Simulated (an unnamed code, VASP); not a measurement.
One calculation of RuBrCl, two programs

Contents of POSCAR:

```
RuBrCl
1.0
    3.5244035084      0.0000000000      0.0000000000
   -1.7622017542      3.0522229715      0.0000000000
    0.0000000000      0.0000000000     30.4143633616
Ru Cl Br
1 1 1
Direct
    0.3333333333      0.6666666667      0.2900895818
    0.6666666667      0.3333333333      0.3493763032
    0.6666666667      0.3333333333      0.2482725720
```

INCAR.step1

```
PREC = Accurate
ENCUT = 520
ISMEAR = 0
SIGMA = 0.01
LREAL = F
LASPH = T
NELM = 100
LDIPOL = T
IDIPOL = 3
DIPOL = 0.5 0.5 0.296
NBANDS = 21
GGA = PE
ALGO = Normal
EDIFF = 1E-4
LWAVE = T
LCHARG = F
```

INCAR.step2

```
PREC = Accurate
ENCUT = 520
EDIFF = 1E-6
ISMEAR = 0
SIGMA = 0.01
LREAL = F
LASPH = T
NELM = 100
ALGO = Normal
ISIF = 2
LWAVE = F
LCHARG = F
LDIPOL = T
IDIPOL = 3
DIPOL = 0.5 0.5 0.296
METAGGA = R2SCAN
LMIXTAU = T
NBANDS = 21
ISTART = 1
```

The input KPOINTS:

```
regular mesh
0
Gamma
  12 12 1
```

Input for the unnamed code:

```yaml
crystal:
  lattice:
    - [3.5244035084, 0.0, 0.0]
    - [-1.7622017542, 3.0522229715, 0.0]
    - [0.0, 0.0, 30.4143633616]
  atoms:
    - { symbol: Ru, position: [0.3333333333, 0.6666666667, 0.2900895818] }
    - { symbol: Cl, position: [0.6666666667, 0.3333333333, 0.3493763032] }
    - { symbol: Br, position: [0.6666666667, 0.3333333333, 0.248272572] }
  periodic: [true, true, false]
kpoints:
  mp_grid: { grid: [12, 12, 1] }
  band_path:
    path:
      - [0.0, 0.0, 0.0]
      - [0.5, 0.0, 0.0]
      - [0.3333333333, 0.3333333333, 0.0]
      - [-0.135417, 0.270833, 0.0]
    npoints: 1
hamiltonian:
  xc: r2scan
scf:
  occupations: { method: fixed }
  n_extra_bands: 4
output:
  forces: true
  stress: true
  eigenvalues: true
```

Alike in both runs: task single point; functional r2SCAN; k mesh 12 × 12 × 1; no spin polarisation.

|  | VASP | unnamed code |
| --- | --- | --- |
| version | VASP 6.6.1 | unnamed code |
| potentials or method | VASP PAW PBE potentials, release 64 (Ru_pv, Cl, Br) | plane waves, PAW |
| plane-wave cutoff (eV) | 520 | 500 |
| occupations | gaussian, width 0.01 eV | fixed |
| valence electrons in the cell | 28 | 30 |

|  | VASP | unnamed code | unnamed code less VASP |
| --- | --- | --- | --- |
| gap on the k mesh at the Fermi level (eV) | 0.62 | 0.63 | +0.005 |
| rms of the force components (eV/Å) | 0.012 | 0.002 | -0.0097 |

VASP's potentials were made for PBE, not for r2SCAN. Atom by atom the forces differ by 0.010 eV/Å (rms over components). VASP's potentials hold 28 valence electrons a cell and the unnamed code's 30, so a difference there can come from the potentials and not from the codes.

How long it took:

|  | unnamed code | VASP |
| --- | --- | --- |
| wall time | 21 s | not given |
| run on | 2 threads | 1 core |
| processor | Arm Neoverse V2 | Intel Xeon Platinum 8259CL (Skylake/Cascade Lake) |
| launch command | `dft run input.yaml --threads 2 --pin off --max-ram 2764MiB --backend cpu --events-out ev --progress --plain --runs-dir out` | `mpirun -np 1 vasp_std > vasp.out` |

Each run was timed once on a host shared with other jobs, which can slow it. A time includes anything else that the run computed. The unnamed code was a development build.
